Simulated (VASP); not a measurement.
A run of VASP 6.6.1 is set up as follows.

The input INCAR:

```
ALGO     = Normal         # electronic algorithm
EDIFF    = 1E-6           # SCF threshold, eV
ENCUT    = 520            # plane-wave cutoff, eV
GGA      = PS             # functional
ISIF     = 2              # what is computed and relaxed
ISMEAR   = 0              # smearing method
LASPH    = True           # aspherical terms in the spheres
LCHARG   = False          # write CHGCAR
LREAL    = Auto         
LWAVE    = False          # write WAVECAR
NBANDS   = 32             # bands
NELM     = 60             # most SCF steps
PREC     = Accurate       # precision mode
SIGMA    = 0.15           # smearing width, eV
```

The input KPOINTS:

```
k-points
0
Gamma
  5 6 4
```

File POSCAR:

```
Be16C
1.0
   -2.2900000000     -3.9663960000      0.0000000000
    3.4350000000     -1.9831980000      0.0000000000
    0.0000000000      0.0000000000      7.1768600000
Be C
16 1
Direct
    0.7430202284      0.4986408509     -0.0101798001
    0.4754370534      0.3340651681      0.2378384140
    0.7575563458      0.4738011738      0.5099840320
    0.4943626552      0.3391602563      0.7518343677
    0.4900259907     -0.0045649145     -0.0066009369
    0.2512876710      0.8124607763      0.2470048183
    0.4866628361      0.0158564468      0.4986615316
    0.2480770397      0.8420481575      0.7549281998
    0.2398366615      0.5078937278     -0.0051922428
    0.0356062208      0.3430492710      0.2518145819
    0.2610378762      0.5400456293      0.5080462765
    0.0043675339      0.3378057213      0.7552797463
    0.0017344350      0.0007682259     -0.0007650978
    0.7490373762      0.7984680033      0.2366750919
    0.0159534843      0.0071582181      0.5024604075
    0.7488794617      0.8319822321      0.7523999353
    0.7538061549      0.1563889650      0.3559219492
```

Potentials or basis: VASP PAW PBE potentials, release 64 (Be, C).

The run is started by

```sh
$ cat potpaw_PBE.64/Be/POTCAR potpaw_PBE.64/C/POTCAR > POTCAR
$ mpirun -np 1 vasp_std > vasp.out
```

Task: Estimate the pressure.

Result: 8.0 GPa.

Task: Predict the largest force.

Result: 0.542 eV/Å.

Task: Predict the band gap on the k mesh.

Result: Zero (bands 18 and 19 overlap by 1.01 eV).

Forces on the atoms (eV/Å):
```
Be  -0.022 -0.114 -0.002
Be  -0.196 -0.058  0.067
Be   0.169 -0.002  0.112
Be   0.050 -0.001  0.042
Be  -0.027 -0.051 -0.056
Be  -0.069  0.035 -0.095
Be   0.062  0.163  0.208
Be  -0.002  0.009 -0.020
Be  -0.186 -0.068 -0.063
Be  -0.045  0.243 -0.295
Be   0.043  0.121 -0.037
Be   0.025 -0.022 -0.063
Be  -0.088 -0.027 -0.243
Be   0.295 -0.150 -0.163
Be  -0.026 -0.090  0.075
Be   0.010 -0.005 -0.012
C    0.005  0.017  0.542
```

Caveat: the PAW data sets were made with another functional, which shifts forces and pressure a little.

Cost: the PBEsol single point behind this (17 atoms in its input) needed 11 min of wall time on one MPI rank of virtual AMD Turin. The host was shared with other jobs.
